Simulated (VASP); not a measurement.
# Fe (P6_3/mmc) in VASP: further runs

The runs below take Fe through single point, with r2SCAN.

Program: VASP 6.6.1. These are calculated values, not measurements. Logs are shortened: lines on timing, memory, paths and dates and some standing lists are left out, and cuts for length are marked.

## 1. The cell of the first run

The structure is hexagonal, space group P6_3/mmc (No. 194). The conventional cell has a = 2.541 Å, b = 2.541 Å, c = 8.727 Å, α = 90.00°, β = 90.00°, γ = 120.00°. Fe (site symmetry -3m) has 12 Fe at 2.54 to 2.63 Å within 3.4 Å. Within 3.4 Å of Fe (site symmetry -6m2) lie 12 Fe at 2.54 to 2.63 Å.

This isn't the form of Fe at room conditions, which is bcc.

## 2. Single point, r2SCAN, collinear spin, ferrimagnetic start (12.20 Å³/atom)

The input, POSCAR:

```
Fe
1.0
    2.5409075354      0.0000000000      0.0000000000
   -1.2704537677      2.2004904743      0.0000000000
    0.0000000000      0.0000000000      8.7272093014
Fe
4
Direct
    1.0000000000      0.0000000000      0.0000000000
    1.0000000000      1.0000000000      0.5000000000
    0.3333333333      0.6666666667      0.2500000000
    0.6666666667      0.3333333333      0.7500000000
```

The input, INCAR.step1:

```
PREC = Accurate ; ENCUT = 520
ISMEAR = -1 ; SIGMA = 0.05
LREAL = F ; LASPH = T
NELM = 150 ; ISPIN = 2
MAGMOM = 2.551 2.551 -2.76 -2.76 ; LMAXMIX = 4
NBANDS = 28 ; GGA = PE
ALGO = Normal ; EDIFF = 1E-4
LWAVE = T ; LCHARG = F
```

The input, INCAR.step2:

```
PREC = Accurate ; ENCUT = 520
EDIFF = 1E-6 ; ISMEAR = -1
SIGMA = 0.05 ; LREAL = F
LASPH = T ; NELM = 150
ALGO = Normal ; ISIF = 2
LWAVE = F ; LCHARG = T
ISPIN = 2 ; MAGMOM = 2.551 2.551 -2.76 -2.76
LORBIT = 11 ; LMAXMIX = 4
METAGGA = R2SCAN ; LMIXTAU = T
LELF = T ; LVHAR = T
NBANDS = 28 ; ISTART = 1
```

The input, KPOINTS:

```
regular mesh
0
Gamma
  16 16 4
```

Potentials or basis: VASP PAW PBE potentials, release 64 (Fe).

Started as:

```
$ cat potpaw_PBE.64/Fe/POTCAR > POTCAR
$ cp INCAR.step1 INCAR
$ mpirun -np 1 vasp_std > vasp.out
$ cp INCAR.step2 INCAR
$ mpirun -np 1 vasp_std > vasp.out
```

OUTCAR:

```text
PREC = Accurate
   ENCUT = 520
   EDIFF = 1E-6
   ISMEAR = -1
   LREAL = F
   LASPH = T
   NELM = 150
   ISIF = 2
   ISPIN = 2
   LORBIT = 11
   METAGGA = R2SCAN
   ISTART = 1

 ion  position               nearest neighbor table
   1  0.000  0.000  0.000-   3 2.63   4 2.63   3 2.63   4 2.63   4 2.63   3 2.63
   2  0.000  0.000  0.500-   3 2.63   4 2.63   3 2.63   4 2.63   4 2.63   3 2.63
   3  0.333  0.667  0.250-   1 2.63   2 2.63   1 2.63   2 2.63   1 2.63   2 2.63
   4  0.667  0.333  0.750-   1 2.63   2 2.63   1 2.63   2 2.63   1 2.63   2 2.63

  LATTYP: Found a hexagonal cell.
 ALAT       =     2.5409075354
 C/A-ratio  =     3.4346819708

  Lattice vectors:

 A1 = (   2.5409075354,   0.0000000000,   0.0000000000)
 A2 = (  -1.2704537677,   2.2004904743,   0.0000000000)
 A3 = (   0.0000000000,   0.0000000000,   8.7272093014)

Analysis of symmetry for initial positions (statically):
=====================================================================
 Subroutine PRICEL returns:
 Original cell was already a primitive cell.

 Routine SETGRP: Setting up the symmetry group for a
 hexagonal supercell.

 Subroutine GETGRP returns: Found 24 space group operations
 (whereof 12 operations were pure point group operations)
 out of a pool of 24 trial point group operations.

The static configuration has the point symmetry D_3d.
 The point group associated with its full space group is D_6h.

Analysis of symmetry for dynamics (positions and initial velocities):
=====================================================================
 Subroutine PRICEL returns:
 Original cell was already a primitive cell.

 Routine SETGRP: Setting up the symmetry group for a
 hexagonal supercell.

 Subroutine GETGRP returns: Found 24 space group operations
 (whereof 12 operations were pure point group operations)
 out of a pool of 24 trial point group operations.

The dynamic configuration has the point symmetry D_3d.
 The point group associated with its full space group is D_6h.

Analysis of structural, dynamic, and magnetic symmetry:
=====================================================================
 Subroutine PRICEL returns:
 Original cell was already a primitive cell.

 Routine SETGRP: Setting up the symmetry group for a
 hexagonal supercell.

 Subroutine GETGRP returns: Found 24 space group operations
 (whereof 12 operations were pure point group operations)
 out of a pool of 24 trial point group operations.

The overall configuration has the point symmetry D_3d.
 The point group associated with its full space group is D_6h.

 Subroutine INISYM returns: Found 24 space group operations
 (whereof 12 operations are pure point group operations),
 and found     1 'primitive' translations

----------------------------------------------------------------------------------------

                                     Primitive cell

  volume of cell :      48.7959

  direct lattice vectors                    reciprocal lattice vectors
     2.540907535  0.000000000  0.000000000     0.393560169  0.227222070  0.000000000
    -1.270453768  2.200490474  0.000000000     0.000000000  0.454444139  0.000000000
     0.000000000  0.000000000  8.727209301     0.000000000  0.000000000  0.114584166

  length of vectors
     2.540907535  2.540907535  8.727209301     0.454444139  0.454444139  0.114584166

  position of ions in fractional coordinates (direct lattice)
     0.000000000  0.000000000  0.000000000
     0.000000000  0.000000000  0.500000000
     0.333333333  0.666666667  0.250000000
     0.666666667  0.333333333  0.750000000

  ion indices of the primitive-cell ions
   primitive index   ion index
                 1           1
                 2           2
                 3           3
                 4           4

----------------------------------------------------------------------------------------

 KPOINTS: regular mesh

Automatic generation of k-mesh.
 Grid dimensions read from file:
 generate k-points for:   16   16    4

 Generating k-lattice:

  Cartesian coordinates                     Fractional coordinates (reciprocal lattice)
     0.024597511  0.014201379  0.000000000     0.062500000 -0.000000000  0.000000000
     0.000000000  0.028402759  0.000000000     0.000000000  0.062500000  0.000000000
     0.000000000  0.000000000  0.028646042     0.000000000  0.000000000  0.250000000

  Length of vectors
     0.028402759  0.028402759  0.028646042

  Shift w.r.t. Gamma in fractional coordinates (k-lattice)
     0.000000000  0.000000000  0.000000000

 Subroutine IBZKPT returns following result:
 ===========================================

 Found     90 irreducible k-points:

 Following reciprocal coordinates:
            Coordinates               Weight
  0.000000  0.000000  0.000000      1.000000
  0.062500  0.000000  0.000000      6.000000
  0.125000  0.000000  0.000000      6.000000
  0.187500  0.000000  0.000000      6.000000
  0.250000  0.000000  0.000000      6.000000
  0.312500  0.000000  0.000000      6.000000
[... 16 lines left out ...]
  0.187500  0.187500  0.000000      6.000000
  0.250000  0.187500  0.000000     12.000000
 [... further k-points ...]
   k-points           NKPTS =     90   k-points in BZ     NKDIM =     90   number of bands    NBANDS=     28
   number of dos      NEDOS =    301   number of ions     NIONS =      4
   total plane-waves  NPLWV =  28000
   dimension x,y,z NGX =    20 NGY =   20 NGZ =   70
   dimension x,y,z NGXF=    40 NGYF=   40 NGZF=  140
   ions per type =               4
   NGX,Y,Z   is equivalent  to a cutoff of  13.09, 13.09, 13.33 a.u.
   NGXF,Y,Z  is equivalent  to a cutoff of  26.17, 26.17, 26.67 a.u.
 SYSTEM =  unknown system
   PREC   = accura    normal or accurate (medium, high low for compatibility)
   ISTART =      1    job   : 0-new  1-cont  2-samecut
   ICHARG =      0    charge: 1-file 2-atom 10-const
   ISPIN  =      2    spin polarized calculation?
   LNONCOLLINEAR =      F non collinear calculations
   LSORBIT =      F    spin-orbit coupling
   LASPH  =      T    aspherical Exc in radial PAW
   ENCUT  =  520.0 eV  38.22 Ry    6.18 a.u.   4.72  4.72 16.23*2*pi/ulx,y,z
   NELM   =    150;   NELMIN=  2; NELMDL=  0     # of ELM steps
   EDIFF  = 0.1E-05   stopping-criterion for ELM
   LREAL  =      F    real-space projection
   EDIFFG = 0.1E-04   stopping-criterion for IOM
   NSW    =      0    number of steps for IOM
   IBRION =     -1    ionic relax: 0-MD 1-quasi-New 2-CG
   NFREE  =      0    steps in history (QN), initial steepest desc. (CG)
   ISIF   =      2    stress and relaxation
   ISYM   =      2    0-nonsym 1-usesym 2-fastsym
   POTIM  = 0.5000    time-step for ionic-motion
   TEBEG  =    0.0;   TEEND  =   0.0 temperature during run
   PSTRESS=    0.0 pullay stress
   NELECT =      32.0000    total number of electrons
   NUPDOWN=      -1.0000    fix difference up-down
   EMIN   =  10.00;   EMAX   =-10.00  energy-range for DOS
   EFERMI =   0.00;   METHOD = LEGACY
   ISMEAR =    -1;   SIGMA  =   0.05  broadening in eV -4-tet -1-fermi 0-gaus
   EFERMI_NEDOS =   21; number of points for ismear=-14 and -15
   IALGO  =     38    algorithm
   IMIX   =      4    mixing-type and parameters
     AMIX     =   0.40;   BMIX     =  1.00
     AMIX_MAG =   1.60;   BMIX_MAG =  1.00
  volume/ion in A,a.u.               =      12.20        82.32
  Fermi-wavevector in a.u.,A,eV,Ry     =   1.422319  2.687793 27.524455  2.022990
  Thomas-Fermi vector in A             =   2.543035
   LORBIT       =     11    0 simple, 1 ext, 2 COOP (PROOUT), +10 PAW based schemes
   METAGGA = R2SCAN    functional components
   LHFCALC =     F    Hartree Fock is set to
   AEXX    =    0.0000 exact exchange contribution
   IVDW    =     0    specifies the selected vdW correction
   LEPSILON=     F    determine dielectric tensor
   LRPA    =     F    only Hartree local field effects (RPA)
 spin polarized calculation
  energy-cutoff  :      520.00
  volume of cell :       48.80
 maximum number of plane-waves:      1330
 NGX is ok and might be reduce to    20

 number of electron      32.0000015 magnetization      -0.3059662

 Free energy of the ion-electron system (eV)
  ---------------------------------------------------
  ext. energy  EPLUGINS =         0.00000000
  ---------------------------------------------------
  free energy    TOTEN  =       -55.81451222 eV

  energy without entropy =      -55.77014865  energy(sigma->0) =      -55.79233044

 E-fermi :   5.5751     XC(G=0): -13.8116

 val. band max:        5.5741950642   @ k =   0.3125   0.2500   0.0000
 cond. band min:       5.5786174759   @ k =   0.3125   0.3125   0.0000
 fundamental gap:      0.0044224117
 Fermi energy:         5.5751107653

 spin component 1

 k-point     1 :       0.0000    0.0000    0.0000
  band No.  band energies     occupation
      1      -3.4411      1.00000
      2      -1.4060      1.00000
      3      -1.3706      1.00000
      4       0.3731      1.00000
      5       1.7697      1.00000
      6       2.4948      1.00000
[... 20 lines left out ...]
     27      19.0581      0.00000
[... 691 lines left out ...]
      6       1.8044      1.00000
[... 20 lines left out ...]
     27      16.8623      0.00000
     28      17.0409      0.00000

 [... further k-points ...]

 spin component 2

 k-point     1 :       0.0000    0.0000    0.0000
  band No.  band energies     occupation
      1      -3.4745      1.00000
      2      -1.4949      1.00000
      3      -1.3633      1.00000
      4       0.2354      1.00000
      5       1.5823      1.00000
      6       2.3320      1.00000
[... 20 lines left out ...]
     27      19.0157      0.00000
[... 691 lines left out ...]
      6       1.6389      1.00000
[... 20 lines left out ...]
     27      16.6084      0.00000
     28      17.3636      0.00000

 [... further k-points ...]

------------------------ aborting loop because EDIFF is reached ----------------------------------------

  FORCE on cell =-STRESS in cart. coord.  units (eV):
  Direction    XX          YY          ZZ          XY          YZ          ZX
  --------------------------------------------------------------------------------------
  -------------------------------------------------------------------------------------
  Total       -1.7086280     -1.7086280     -0.8972135      0.0000000     -0.0000000      0.0000000
  in kB      -56.1014842    -56.1014842    -29.4593150      0.0000000     -0.0000000      0.0000000
  external PRESSURE =     -47.2207611 kB  Pullay stress =       0.0000000 kB

 VOLUME and BASIS-vectors are now :
 -----------------------------------------------------------------------------
  energy-cutoff  :      520.00
  volume of cell :       48.80
      direct lattice vectors                 reciprocal lattice vectors
     2.540907535  0.000000000  0.000000000     0.393560169  0.227222070  0.000000000
    -1.270453768  2.200490474  0.000000000     0.000000000  0.454444139  0.000000000
     0.000000000  0.000000000  8.727209301     0.000000000  0.000000000  0.114584166

 POSITION                                       TOTAL-FORCE (eV/Angst)
 -----------------------------------------------------------------------------------
      0.00000      0.00000      0.00000        -0.000000     -0.000000      0.000000
      0.00000      0.00000      4.36360        -0.000000     -0.000000      0.000000
     -0.00000      1.46699      2.18180         0.000000      0.000000     -0.000000
      1.27045      0.73350      6.54541         0.000000      0.000000     -0.000000
 -----------------------------------------------------------------------------------
    total drift:                                0.000000     -0.000000      0.000000

  FREE ENERGIE OF THE ION-ELECTRON SYSTEM (eV)
  ---------------------------------------------------
  free  energy   TOTEN  =       -55.8145122201 eV

  energy  without entropy=      -55.7701486531  energy(sigma->0) =      -55.79233044

 total charge

# of ion       s       p       d       tot
------------------------------------------
    1        0.484   0.539   6.117   7.139
    2        0.484   0.539   6.117   7.139
    3        0.483   0.545   6.097   7.126
    4        0.483   0.545   6.097   7.126
--------------------------------------------------
tot          1.934   2.168  24.429  28.531

 magnetization (x)

# of ion       s       p       d       tot
------------------------------------------
    1        0.016   0.011   2.671   2.697
    2        0.016   0.011   2.671   2.697
    3       -0.016  -0.022  -2.802  -2.840
    4       -0.016  -0.022  -2.802  -2.840
--------------------------------------------------
tot         -0.001  -0.023  -0.262  -0.286
```

Wall time 22 min (1 thread of Intel Xeon Platinum 8375C at 2.90GHz (Ice Lake), shared host); peak memory 0.31 GiB.

What came out:

```yaml
Free_energy: -55.8145 eV
Pressure: -4.7 GPa
Net_moment: -0.31 μB per cell
Site_moments: Fe +2.70, -2.84 (each value once) μB
Valence_electrons_inside_the_program's_atomic_spheres: Fe 7.14, 7.13 (each value once)
```

Caveat: the cell stands under tension; the PAW data sets were made with another functional, which shifts forces and pressure a little.

## 3. Single point, r2SCAN, collinear spin, ferrimagnetic start (12.67 Å³/atom)

This run uses another cell than the first one, of 12.67 Å³/atom.

The input, POSCAR:

```
Fe
1.0
    2.5730743367      0.0000000000      0.0000000000
   -1.2865371684      2.2283477414      0.0000000000
    0.0000000000      0.0000000000      8.8376920339
Fe
4
Direct
    1.0000000000      0.0000000000      0.0000000000
    1.0000000000      1.0000000000      0.5000000000
    0.3333333333      0.6666666667      0.2500000000
    0.6666666667      0.3333333333      0.7500000000
```

The input, INCAR.step1:

```
SYSTEM = Fe
PREC = Accurate
ENCUT = 520
ISMEAR = -1
SIGMA = 0.05
LREAL = .FALSE.
LASPH = .TRUE.
NELM = 150
ISPIN = 2
MAGMOM = 2.551 2.551 -2.76 -2.76
LMAXMIX = 4
NBANDS = 28
GGA = PE
ALGO = Normal
EDIFF = 1E-4
LWAVE = .TRUE.
LCHARG = .FALSE.
```

The input, INCAR.step2:

```
SYSTEM = Fe
PREC = Accurate
ENCUT = 520
EDIFF = 1E-7
ISMEAR = -1
SIGMA = 0.05
LREAL = .FALSE.
LASPH = .TRUE.
NELM = 150
ALGO = Normal
ISIF = 2
LWAVE = .FALSE.
LCHARG = .FALSE.
ISPIN = 2
MAGMOM = 2.551 2.551 -2.76 -2.76
LORBIT = 11
LMAXMIX = 4
METAGGA = R2SCAN
LMIXTAU = .TRUE.
NBANDS = 28
ISTART = 1
```

The input, KPOINTS:

```
regular mesh
0
G
  16 16 4
  0 0 0
```

Potentials or basis: VASP PAW PBE potentials, release 64 (Fe).

Started as:

```
$ cat potpaw_PBE.64/Fe/POTCAR > POTCAR
$ cp INCAR.step1 INCAR
$ mpirun -np 1 vasp_std > vasp.out
$ cp INCAR.step2 INCAR
$ mpirun -np 1 vasp_std > vasp.out
```

Run time: 20 min. Hardware: 1 thread of Intel Xeon Platinum 8375C at 2.90GHz (Ice Lake), shared host; peak memory 0.32 GiB.

Results (log left out):

- Free energy: -55.7360 eV
- Pressure: -8.6 GPa
- Net moment: -0.20 μB per cell
- Site moments: Fe +2.82, -2.91 (each value once) μB
- Valence electrons inside the program's atomic spheres: Fe 7.07, 7.06 (each value once)

Stress tensor (GPa, compression positive):
```
-10.02   0.00   0.00
  0.00 -10.02   0.00
  0.00   0.00  -5.74
```

Levels at points of the mesh, in eV from the Fermi level:
Spin up:
| k point | band 13 | band 14 | band 15 | band 16 | band 17 | band 18 | band 19 | band 20 |
| --- | --- | --- | --- | --- | --- | --- | --- | --- |
| (0.00, 0.00, 0.00) | -2.43 | -1.81 | -1.14 | -1.03 | 0.35 | 0.35 | 0.45 | 0.45 |
| (0.50, 0.00, 0.00) | -1.37 | -1.00 | 0.01 | 0.44 | 1.21 | 1.32 | 1.42 | 1.62 |
| (0.00, 0.00, 0.50) | -2.44 | -2.44 | -1.01 | -1.01 | 0.40 | 0.40 | 0.40 | 0.40 |
| (0.50, 0.00, 0.50) | -1.37 | -1.37 | 0.04 | 0.04 | 1.16 | 1.16 | 1.47 | 1.47 |
Spin down:
```tsv
k point	band 14	band 15	band 16	band 17	band 18	band 19
(0.00, 0.00, 0.00)	-1.87	-1.19	-1.06	0.37	0.37	0.46
(0.50, 0.00, 0.00)	-0.96	-0.05	0.20	0.85	1.23	1.32
(0.00, 0.00, 0.50)	-2.55	-1.05	-1.05	0.41	0.41	0.41
(0.50, 0.00, 0.50)	-1.00	-0.41	-0.41	1.42	1.42	1.47
```

Caveat: the cell stands under tension; the PAW data sets were made with another functional, which shifts forces and pressure a little.

(Continued in part 2 of 2.)
